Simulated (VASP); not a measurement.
The system is Al3Sb2P.

```
P Sb Al
1.0
     4.20269    0.00000    0.00000
    -2.10135    3.63964    0.00000
     0.00000    0.00000   10.31945
P Sb Al
1 2 3
Cartesian
  0.0000 0.0000 0.0044
  0.0000 2.4264 3.3309
  2.1013 1.2132 6.9633
  0.0000 2.4264 0.6672
  2.1013 1.2132 4.3058
  0.0000 0.0000 7.9472
```

Base run:

```yaml
Program: VASP 6.6.1
Functional: r2SCAN
Dispersion: D3(BJ)
Potentials_or_basis: VASP PAW PBE potentials, release 64 (P, Sb, Al)
Cutoff: 550 eV
k_mesh: 6 × 6 × 2
Occupations: gaussian, width 0.01 eV
Spin: no spin polarisation
```

Its results: band gap on the k mesh 0.74 eV; pressure -0.8 GPa; largest force 0.051 eV/Å.

Question: The run is repeated on the same cell with these changes: dispersion from D3(BJ) to none; k mesh from 6 × 6 × 2 to 3 × 3 × 3. What comes out?

Answer: Band gap on the k mesh 0.76 eV; pressure 0.6 GPa; largest force 0.048 eV/Å.

Several settings changed at once.

Caveats: some runs use coarse meshes; semilocal functionals underestimate gaps, and a narrow one can read as zero; the PAW data sets were made with another functional, which shifts forces and pressure a little; spin-orbit coupling is left out, which moves the levels of the heavy elements.

A k mesh can miss the band edges.

Wall time of the runs with 6 atoms in the input: r2SCAN single point, 2.5 min; r2SCAN+D3(BJ) single point, 2.8 min. They ran on one MPI rank of Intel Xeon 8481C. Launch command: `mpirun -np 1 vasp_std > vasp.out`. The times give a sense of scale, and aren't a controlled comparison. The hosts were shared with other jobs.
